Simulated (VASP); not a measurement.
# CSO in VASP: single point with PBE+D3(BJ)

Aim: the single point of CSO with PBE+D3(BJ).

All numbers are computed with VASP 6.6.1; they aren't measurements. Logs are shortened: lines on timing, memory, paths and dates and some standing lists are left out, and cuts for length are marked.

## Step 1: The cell of the first run

The cell holds a disordered packing, 36 atoms: a = 9.642 Å, b = 9.642 Å, c = 9.642 Å, α = 90.00°, β = 90.00°, γ = 90.00°.

## Step 2: Single point, PBE+D3(BJ)

INCAR reads:

```
ALGO = Normal
EDIFF = 1E-6
ENCUT = 1000
GGA = PE
GGA_COMPAT = False
ISIF = 2
ISMEAR = -1
IVDW = 12
LASPH = True
LCHARG = False
LREAL = Auto
LWAVE = False
NBANDS = 120
NELM = 120
PREC = Accurate
SIGMA = 0.05
```

KPOINTS reads:

```
k-points
0
Gamma
  1 1 1
```

POSCAR reads:

```
CSO
1.0
    9.6420030000      0.0000000000      0.0000000000
    0.0000000000      9.6420030000      0.0000000000
    0.0000000000      0.0000000000      9.6420030000
O C S
12 12 12
Direct
    0.2466085107      0.7473550879     -0.0122173785
    0.6905826518      0.7031526541      0.6764673274
    0.1363409657      0.3948349736      0.3497613515
    0.5530282453      0.5235426705      0.8734181062
    0.9913189199      0.7685540027      0.9716964411
    0.0219352763      0.0129744826      0.2924599795
    0.9589293843      0.5406034410      0.7229410736
    0.8931235553      0.3572079370      0.1432689867
    0.3190415933      0.5564300281      0.4643952092
    0.7679317254      0.0085459422     -0.1264052708
    0.7155359732      0.6416094249      0.3322857294
    0.5198090065      0.2470648474      0.6216239510
    0.2878343846      0.7485892713      0.1035573210
    0.5950112233      0.7760628160      0.7131713193
    0.1494606463      0.3151419887      0.4448971858
    0.4394522590      0.4938185562      0.8338205246
    0.9856250823      0.8274318106      0.8664797138
    0.0943683589      0.0811657080      0.2159820942
    0.8800349886      0.4464321366      0.7297653817
    0.8397943871      0.3273178820      0.2552270519
    0.3788320746      0.4877824659      0.3830531893
    0.6697778460      0.0642086504     -0.0759489496
    0.7501034795      0.7493152616      0.3729619250
    0.5215617543      0.1867143165      0.5113564059
    0.3344844427      0.8136587387      0.2355112314
    0.4981952401      0.8804913253      0.7874712339
    0.1610868613      0.2330532359      0.5832294389
    0.2879277262      0.4406345860      0.8167182690
    0.9860814190      0.8939014020      0.7180976816
    0.1951358032      0.1613668861      0.1238539337
    0.7606407092      0.3389959534      0.7269340198
    0.8290704743      0.3031009221      0.4159198042
    0.4428851557      0.4247872563      0.2467744513
    0.5758761950      0.1865898610     -0.0242273312
    0.8071559405      0.8996367249      0.4096762882
    0.4952601653      0.1046048212      0.3784379656
```

Potentials or basis: VASP PAW PBE potentials, release 64 (O_h, C_h, S).

Launch:

```sh
> cat potpaw_PBE.64/O_h/POTCAR potpaw_PBE.64/C_h/POTCAR potpaw_PBE.64/S/POTCAR > POTCAR
> mpirun -np 1 vasp_gam > vasp.out
```

OUTCAR:

```text
EDIFF = 1E-6
   ENCUT = 1000
   GGA = PE
   ISIF = 2
   ISMEAR = -1
   IVDW = 12
   LASPH = True
   LREAL = Auto
   NELM = 120
   PREC = Accurate
 IVDW          = 12

 ion  position               nearest neighbor table
   1  0.247  0.747  0.988-  13 1.19
   2  0.691  0.703  0.676-  14 1.21
   3  0.136  0.395  0.350-  15 1.20
   4  0.553  0.524  0.873-  16 1.19
   5  0.991  0.769  0.972-  17 1.16
   6  0.022  0.013  0.292-  18 1.21
   7  0.959  0.541  0.723-  19 1.19
   8  0.893  0.357  0.143-  20 1.23
   9  0.319  0.556  0.464-  21 1.18
  10  0.768  0.009  0.874-  22 1.19
  11  0.716  0.642  0.332-  23 1.16
  12  0.520  0.247  0.622-  24 1.21
  13  0.288  0.749  0.104-   1 1.19  25 1.49
  14  0.595  0.776  0.713-   2 1.21  26 1.55
  15  0.149  0.315  0.445-   3 1.20  27 1.56
  16  0.439  0.494  0.834-   4 1.19  28 1.56
  17  0.986  0.827  0.866-   5 1.16  29 1.57
  18  0.094  0.081  0.216-   6 1.21  30 1.53
  19  0.880  0.446  0.730-   7 1.19  31 1.55
  20  0.840  0.327  0.255-   8 1.23  32 1.57
  21  0.379  0.488  0.383-   9 1.18  33 1.57
  22  0.670  0.064  0.924-  10 1.19  34 1.57
  23  0.750  0.749  0.373-  11 1.16  35 1.59
  24  0.522  0.187  0.511-  12 1.21  36 1.53
  25  0.334  0.814  0.236-  13 1.49
  26  0.498  0.880  0.787-  14 1.55
  27  0.161  0.233  0.583-  15 1.56
  28  0.288  0.441  0.817-  16 1.56
  29  0.986  0.894  0.718-  17 1.57
  30  0.195  0.161  0.124-  18 1.53
  31  0.761  0.339  0.727-  19 1.55
  32  0.829  0.303  0.416-  20 1.57
  33  0.443  0.425  0.247-  21 1.57
  34  0.576  0.187  0.976-  22 1.57
  35  0.807  0.900  0.410-  23 1.59
  36  0.495  0.105  0.378-  24 1.53

  LATTYP: Found a simple cubic cell.
 ALAT       =     9.6420030000

  Lattice vectors:

 A1 = (   9.6420030000,   0.0000000000,   0.0000000000)
 A2 = (   0.0000000000,   9.6420030000,   0.0000000000)
 A3 = (   0.0000000000,   0.0000000000,   9.6420030000)

Analysis of symmetry for initial positions (statically):
=====================================================================
 Subroutine PRICEL returns:
 Original cell was already a primitive cell.

 Routine SETGRP: Setting up the symmetry group for a
 simple cubic supercell.

 Subroutine GETGRP returns: Found  1 space group operations
 (whereof  1 operations were pure point group operations)
 out of a pool of 48 trial point group operations.

The static configuration has the point symmetry C_1 .

Analysis of symmetry for dynamics (positions and initial velocities):
=====================================================================
 Subroutine PRICEL returns:
 Original cell was already a primitive cell.

 Routine SETGRP: Setting up the symmetry group for a
 simple cubic supercell.

 Subroutine GETGRP returns: Found  1 space group operations
 (whereof  1 operations were pure point group operations)
 out of a pool of 48 trial point group operations.

The dynamic configuration has the point symmetry C_1 .

 Subroutine INISYM returns: Found  1 space group operations
 (whereof  1 operations are pure point group operations),
 and found     1 'primitive' translations

----------------------------------------------------------------------------------------

                                     Primitive cell

  volume of cell :     896.3999

  direct lattice vectors                    reciprocal lattice vectors
     9.642003000  0.000000000  0.000000000     0.103712890  0.000000000  0.000000000
     0.000000000  9.642003000  0.000000000     0.000000000  0.103712890  0.000000000
     0.000000000  0.000000000  9.642003000     0.000000000  0.000000000  0.103712890

  length of vectors
     9.642003000  9.642003000  9.642003000     0.103712890  0.103712890  0.103712890

  position of ions in fractional coordinates (direct lattice)
     0.246608511  0.747355088  0.987782622
     0.690582652  0.703152654  0.676467327
     0.136340966  0.394834974  0.349761351
     0.553028245  0.523542670  0.873418106
     0.991318920  0.768554003  0.971696441
     0.021935276  0.012974483  0.292459980
[... 28 lines left out ...]
     0.807155941  0.899636725  0.409676288
     0.495260165  0.104604821  0.378437966

  ion indices of the primitive-cell ions
   primitive index   ion index
                 1           1
                 2           2
                 3           3
                 4           4
                 5           5
                 6           6
[... 28 lines left out ...]
                35          35
                36          36

----------------------------------------------------------------------------------------

 KPOINTS: k-points

Automatic generation of k-mesh.
 Grid dimensions read from file:
 generate k-points for:    1    1    1

 Generating k-lattice:

  Cartesian coordinates                     Fractional coordinates (reciprocal lattice)
     0.103712890  0.000000000  0.000000000     1.000000000  0.000000000  0.000000000
     0.000000000  0.103712890  0.000000000     0.000000000  1.000000000  0.000000000
     0.000000000  0.000000000  0.103712890     0.000000000  0.000000000  1.000000000

  Length of vectors
     0.103712890  0.103712890  0.103712890

  Shift w.r.t. Gamma in fractional coordinates (k-lattice)
     0.000000000  0.000000000  0.000000000

 Subroutine IBZKPT returns following result:
 ===========================================

 Found      1 irreducible k-points:

 Following reciprocal coordinates:
            Coordinates               Weight
  0.000000  0.000000  0.000000      1.000000
   k-points           NKPTS =      1   k-points in BZ     NKDIM =      1   number of bands    NBANDS=    120
   number of dos      NEDOS =    301   number of ions     NIONS =     36
   total plane-waves  NPLWV = ******
   dimension x,y,z NGX =   100 NGY =  100 NGZ =  100
   dimension x,y,z NGXF=   200 NGYF=  200 NGZF=  200
   ions per type =              12  12  12
   NGX,Y,Z   is equivalent  to a cutoff of  17.24, 17.24, 17.24 a.u.
   NGXF,Y,Z  is equivalent  to a cutoff of  34.48, 34.48, 34.48 a.u.
 SYSTEM =  unknown system
   PREC   = accura    normal or accurate (medium, high low for compatibility)
   ISTART =      0    job   : 0-new  1-cont  2-samecut
   ICHARG =      2    charge: 1-file 2-atom 10-const
   ISPIN  =      1    spin polarized calculation?
   LNONCOLLINEAR =      F non collinear calculations
   LSORBIT =      F    spin-orbit coupling
   LASPH  =      T    aspherical Exc in radial PAW
   ENCUT  = 1000.0 eV  73.50 Ry    8.57 a.u.  24.86 24.86 24.86*2*pi/ulx,y,z
   NELM   =    120;   NELMIN=  2; NELMDL= -5     # of ELM steps
   EDIFF  = 0.1E-05   stopping-criterion for ELM
   LREAL  =      T    real-space projection
   EDIFFG = 0.1E-04   stopping-criterion for IOM
   NSW    =      0    number of steps for IOM
   IBRION =     -1    ionic relax: 0-MD 1-quasi-New 2-CG
   NFREE  =      0    steps in history (QN), initial steepest desc. (CG)
   ISIF   =      2    stress and relaxation
   ISYM   =      2    0-nonsym 1-usesym 2-fastsym
   POTIM  = 0.5000    time-step for ionic-motion
   TEBEG  =    0.0;   TEEND  =   0.0 temperature during run
   PSTRESS=    0.0 pullay stress
   NELECT =     192.0000    total number of electrons
   NUPDOWN=      -1.0000    fix difference up-down
   EMIN   =  10.00;   EMAX   =-10.00  energy-range for DOS
   EFERMI =   0.00;   METHOD = LEGACY
   ISMEAR =    -1;   SIGMA  =   0.05  broadening in eV -4-tet -1-fermi 0-gaus
   EFERMI_NEDOS =   21; number of points for ismear=-14 and -15
   IALGO  =     38    algorithm
   IMIX   =      4    mixing-type and parameters
     AMIX     =   0.40;   BMIX     =  1.00
     AMIX_MAG =   1.60;   BMIX_MAG =  1.00
  volume/ion in A,a.u.               =      24.90       168.03
  Fermi-wavevector in a.u.,A,eV,Ry     =   0.979508  1.851002 13.053918  0.959436
  Thomas-Fermi vector in A             =   2.110366
   LORBIT       =      0    0 simple, 1 ext, 2 COOP (PROOUT), +10 PAW based schemes
   GGA     = PE    functional components
   LHFCALC =     F    Hartree Fock is set to
   AEXX    =    0.0000 exact exchange contribution
   IVDW    =    12    specifies the selected vdW correction
   LEPSILON=     F    determine dielectric tensor
   LRPA    =     F    only Hartree local field effects (RPA)
 non-spin polarized calculation
  energy-cutoff  :     1000.00
  volume of cell :      896.40
 maximum number of plane-waves:     32187
 NGX is ok and might be reduce to    98
   NGX = 49   NGY = 49   NGZ = 49

 number of electron     192.0000003 magnetization

 Free energy of the ion-electron system (eV)
  ---------------------------------------------------
  ext. energy  EPLUGINS =         0.00000000
  ---------------------------------------------------
  free energy    TOTEN  =      -235.49270964 eV

  energy without entropy =     -235.49270964  energy(sigma->0) =     -235.49270964

 E-fermi :  -0.5469     XC(G=0):  -6.6967

 val. band max:       -1.7957090368   @ k =   0.0000   0.0000   0.0000
 cond. band min:       1.4767974044   @ k =   0.0000   0.0000   0.0000
 fundamental gap:      3.2725064412
 Fermi energy:        -0.5468645886

 k-point     1 :       0.0000    0.0000    0.0000
  band No.  band energies     occupation
      1     -23.5852      2.00000
      2     -23.5236      2.00000
      3     -23.3797      2.00000
      4     -23.2562      2.00000
      5     -23.2111      2.00000
      6     -23.1331      2.00000
[... 100 lines left out ...]
    107       2.5606      0.00000
    108       2.5753      0.00000
 [bands above 108 left out]

------------------------ aborting loop because EDIFF is reached ----------------------------------------

 Edisp (eV)   -3.34443

 E8    (eV) :    -1.0408

  FORCE on cell =-STRESS in cart. coord.  units (eV):
  Direction    XX          YY          ZZ          XY          YZ          ZX
  --------------------------------------------------------------------------------------
  -------------------------------------------------------------------------------------
  Total       3.41745    -0.66152    -2.08000     3.68127     5.02435     4.62879
  in kB       6.10817    -1.18236    -3.71768     6.57970     8.98025     8.27326
  external pressure =        0.40 kB  Pullay stress =        0.00 kB

 VOLUME and BASIS-vectors are now :
 -----------------------------------------------------------------------------
  energy-cutoff  :     1000.00
  volume of cell :      896.40
      direct lattice vectors                 reciprocal lattice vectors
     9.642003000  0.000000000  0.000000000     0.103712890  0.000000000  0.000000000
     0.000000000  9.642003000  0.000000000     0.000000000  0.103712890  0.000000000
     0.000000000  0.000000000  9.642003000     0.000000000  0.000000000  0.103712890

 POSITION                                       TOTAL-FORCE (eV/Angst)
 -----------------------------------------------------------------------------------
      2.37780      7.20600      9.52420         0.788630     -1.588975      0.765661
      6.65860      6.77980      6.52250        -3.122657      1.831847      0.466776
      1.31460      3.80700      3.37240        -0.025995     -2.415309      1.926026
      5.33230      5.04800      8.42150        -1.788904     -0.145256     -1.079889
      9.55830      7.41040      9.36910        -0.727885      0.138409      0.455165
      0.21150      0.12510      2.81990         2.144490      2.109586     -2.175826
[... 28 lines left out ...]
      7.78260      8.67430      3.95010        -1.072652     -1.569345      0.011463
      4.77530      1.00860      3.64890         0.191262     -0.729256     -1.023772
 -----------------------------------------------------------------------------------
    total drift:                                0.032520     -0.003318     -0.022138

  FREE ENERGIE OF THE ION-ELECTRON SYSTEM (eV)
  ---------------------------------------------------
  free  energy   TOTEN  =      -238.8371424450 eV

  energy  without entropy=     -238.8371424450  energy(sigma->0) =     -238.83714245
```

It took 11 min on 1 thread of AMD EPYC 7R13 (Zen 3), shared host; peak memory 1.5 GiB.

What came out:

```
Free energy                : -238.8371 eV
Pressure                   : 0.0 GPa
Largest force              : 5.413 eV/Å
Band gap on the k mesh     : 3.27 eV
Dispersion energy per atom : -0.093 eV
```

Forces in eV/Å, atoms in the order of the input:
```
O    0.789 -1.589  0.766
O   -3.123  1.832  0.467
O   -0.026 -2.415  1.926
O   -1.789 -0.145 -1.080
O   -0.728  0.138  0.455
O    2.144  2.110 -2.176
O   -0.525 -1.407  0.268
O   -2.860 -1.201  3.393
O    1.019 -0.722  0.247
O   -1.972  0.259  1.352
O   -0.432 -0.962 -0.041
O    0.284 -1.411 -2.885
C   -1.730  0.765 -5.072
C    3.769 -1.928 -0.345
C   -0.722  2.421 -1.596
C    1.508 -0.092  1.895
C    0.389 -0.133 -0.986
C   -2.198 -2.578  2.594
C    0.820  1.907 -0.334
C    3.594  1.399 -3.130
C   -0.318  1.435 -0.953
C    2.405  0.902 -0.963
C    0.927  2.185  0.143
C   -0.865  1.633  3.787
S    1.552  0.821  4.394
S   -1.221 -0.104 -0.455
S    0.024 -0.479 -0.327
S    0.054  0.353 -0.372
S    0.427 -0.137  0.240
S    0.729  0.660 -0.998
S    0.402 -0.377  0.372
S   -1.040 -0.206 -0.652
S    0.177  0.063  0.671
S   -0.584 -0.699  0.406
S   -1.073 -1.569  0.011
S    0.191 -0.729 -1.024
```

Stress tensor (GPa, compression positive):
```
 0.61  0.66  0.83
 0.66 -0.12  0.90
 0.83  0.90 -0.37
```

Caveat: the k points lie up to 0.65 Å⁻¹ apart; the atoms stand as in a frame of molecular dynamics.
